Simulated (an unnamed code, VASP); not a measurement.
**GaP: VASP beside the unnamed code**

The input POSCAR:

```
GaP
1.0
    0.0000000000      2.6884177822      2.6884177822
    2.6884177822      0.0000000000      2.6884177822
    2.6884177822      2.6884177822      0.0000000000
Ga P
1 1
Direct
    0.0000000000      0.0000000000      0.0000000000
    0.7500000000      0.7500000000      0.7500000000
```

File INCAR.step1:

```
  ALGO = Normal
  EDIFF = 1E-5
  ENCUT = 520
  GGA = PE
  ISIF = 2
  ISMEAR = -1
  LASPH = T
  LREAL = F
  LWAVE = T
  NBANDS = 16
  NELM = 80
  PREC = Accurate
  SIGMA = 0.05
```

INCAR.step2

```
  AEXX = 0.2
  AGGAC = 0.81
  AGGAX = 0.72
  ALDAC = 0.19
  ALGO = Normal
  EDIFF = 1E-7
  ENCUT = 520
  GGA = B3
  ISIF = 2
  ISMEAR = -1
  ISTART = 1
  LASPH = T
  LCHARG = T
  LELF = T
  LHFCALC = T
  LREAL = F
  LVHAR = T
  LWAVE = F
  NBANDS = 16
  NELM = 80
  PREC = Accurate
  PRECFOCK = Normal
  SIGMA = 0.05
```

Contents of KPOINTS:

```
k-points
0
Gamma
  4 4 4
```

input.yaml

```yaml
crystal:
  lattice:
    - [0.0, 2.6884177822, 2.6884177822]
    - [2.6884177822, 0.0, 2.6884177822]
    - [2.6884177822, 2.6884177822, 0.0]
  atoms:
    - { symbol: Ga, position: [0.0, 0.0, 0.0] }
    - { symbol: P, position: [0.75, 0.75, 0.75] }
hamiltonian:
  xc: b3lyp
  pseudopotentials: { kind: paw }
kpoints:
  mp_grid: { grid: [4, 4, 4] }
scf:
  occupations: { method: fermi_dirac, width: 0.05 }
output:
  forces: true
  stress: true
  eigenvalues: true
```

Alike in both runs: task single point; functional B3LYP; k mesh 4 × 4 × 4; occupations fermi-dirac, width 0.05 eV; no spin polarisation.

```csv
,VASP,unnamed code
version,VASP 6.6.1,unnamed code
potentials or method,"VASP PAW PBE potentials, release 64 (Ga_d, P)",unnamed-code PAW
plane-wave cutoff (eV),520,420
valence electrons in the cell,18,18
```

The unnamed code gave:

```
gap on the k mesh at the Fermi level (eV) : 2.82
least direct gap on the mesh (eV)         : 3.45
pressure (GPa)                            : 8.4
```

**Question.** What did VASP give for the same quantities?

**Answer.** gap on the k mesh at the Fermi level (eV): 2.86; least direct gap on the mesh (eV): 3.51; pressure (GPa): 8.4.

VASP's potentials were made for PBE, not for B3LYP.

The k mesh is coarse, so the values compare programs but aren't converged.

How long it took:

- unnamed code: 5.8 s of wall time on 2 threads of an AMD EPYC 7B13 (Zen 3), started by `dft run input.yaml --threads 2 --pin off --max-ram 5632MiB --backend cpu --events-out ev --progress --plain --runs-dir out`.

Each run was timed once on a shared host, so it is rough. A time includes anything else that the run computed. The unnamed code was a development build. These times show the scale of the cost.
